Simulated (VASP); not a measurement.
## AlAs (gw): single point with PBEsol

The system is AlAs (gw).

```
Al As
1.0
    -0.02270    2.84287    2.86557
     2.84287   -0.02270    2.86557
     2.82018    2.82018    0.00000
Al As
1 1
Direct
  0.99885 0.99885 0.00115
  0.25115 0.25115 0.24885
```

```json
{
 "Program": "VASP 6.6.1",
 "Task": "single point",
 "Functional": "PBEsol",
 "Potentials or basis": "VASP PAW PBE potentials, release 64 (Al, As)",
 "Cutoff": "500 eV",
 "k mesh": "4 × 4 × 4",
 "Occupations": "gaussian, width 0.01 eV",
 "Spin": "no spin polarisation",
 "Dipole correction": "no",
 "Further INCAR settings": "ALGO = Normal; EDIFF = 1e-06; NBANDS = 11"
}
```

```
Pressure               : -0.4 GPa
Largest force          : 0.004 eV/Å
Band gap on the k mesh : 1.23 eV, indirect (least direct gap 1.72 eV)
```

Forces on the atoms (eV/Å):
```
Al   0.000  0.000  0.004
As   0.000  0.000 -0.004
```

Stress tensor (GPa, compression positive):
```
-0.28  0.83  0.00
 0.83 -0.28  0.00
 0.00  0.00 -0.74
```

Levels at points of the mesh, in eV from the valence-band top:
| k point | band 1 | band 2 | band 3 | band 4 | band 5 | band 6 | band 7 | band 8 |
| --- | --- | --- | --- | --- | --- | --- | --- | --- |
| (0.00, 0.00, 0.00) | -11.85 | -0.13 | -0.11 | 0.00 | 1.72 | 4.02 | 4.13 | 4.20 |
| (0.50, 0.00, 0.00) | -10.49 | -5.63 | -0.92 | -0.80 | 1.96 | 4.49 | 4.61 | 7.48 |
| (0.50, 0.50, 0.00) | -9.95 | -5.51 | -2.29 | -2.10 | 1.25 | 2.17 | 10.00 | 10.06 |
| (0.00, 0.00, 0.50) | -10.44 | -5.59 | -0.94 | -0.93 | 1.83 | 4.46 | 4.47 | 7.39 |
| (0.50, 0.00, 0.50) | -9.92 | -5.45 | -2.25 | -2.25 | 1.23 | 2.09 | 9.94 | 10.06 |

It took 6.6 s on 1 thread of Intel(R) Xeon(R) 6975P-C (Granite Rapids) (shared host), peak memory 0.16 GiB.

Caveat: the k points lie up to 0.48 Å⁻¹ apart; the PAW data sets were made with another functional, which shifts forces and pressure a little. Expect the measured gap to be larger: semilocal functionals such as PBEsol lack the derivative discontinuity.
